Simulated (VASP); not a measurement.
A run of VASP 6.6.1 is set up as follows.

The input INCAR:

```
SYSTEM = MgRh
PREC = Accurate ; ENCUT = 600
EDIFF = 1E-8 ; ISMEAR = -1
SIGMA = 0.15 ; LREAL = .FALSE.
LASPH = .TRUE. ; NELM = 100
ALGO = Normal ; ISIF = 3
LWAVE = .FALSE. ; LCHARG = .FALSE.
GGA = CA ; NBANDS = 16
IBRION = 6 ; NFREE = 2
POTIM = 0.015 ; NSW = 1
```

KPOINTS

```
regular mesh
0
G
  14 14 14
  0 0 0
```

POSCAR

```
MgRh
1.0
    2.9978542081      0.0000000000      0.0000000000
    0.0000000000      2.9978542081      0.0000000000
    0.0000000000      0.0000000000      2.9978542081
Mg Rh
1 1
Direct
    0.0000000000      0.0000000000      0.0000000000
    0.5000000000      0.5000000000      0.5000000000
```

Potentials or basis: VASP PAW LDA potentials, release 64 (Mg, Rh_pv).

The run is started by

```console
$ cat potpaw_LDA.64/Mg/POTCAR potpaw_LDA.64/Rh_pv/POTCAR > POTCAR
$ mpirun -np 1 vasp_std > vasp.out
```

(1) Estimate the elastic constants C11, C12, C44.

(2) Estimate the Voigt bulk modulus.

(3) Predict the highest phonon frequency at Γ.

Results:

(1) 242, 141, 101 GPa.

(2) 174 GPa.

(3) 321 cm⁻¹.

Pressure term: the cell is under a pressure of 7.7 GPa, the mean of the first three numbers on OUTCAR's first "in kB" line. VASP's IBRION = 6 tables leave the pressure out of the nine constants of the upper-left block (C11, C12, …, C33). This is a convention, and it matters only for a stressed cell: the moduli and the test of stability need the slopes of stress against strain, which include it. So 7.7 GPa was added to those nine, and the others, such as C44, are unchanged. That makes C11 242 GPa in place of 235, and the Voigt bulk modulus 174 GPa in place of 167.

Caveat: the cell is under stress, which shifts elastic constants.

The LDA elastic-constant run behind this (2 atoms in its input) took 9.3 min (wall time) on one MPI rank of Intel Xeon 6975P-C (Granite Rapids). The host was shared, so the time is rough.
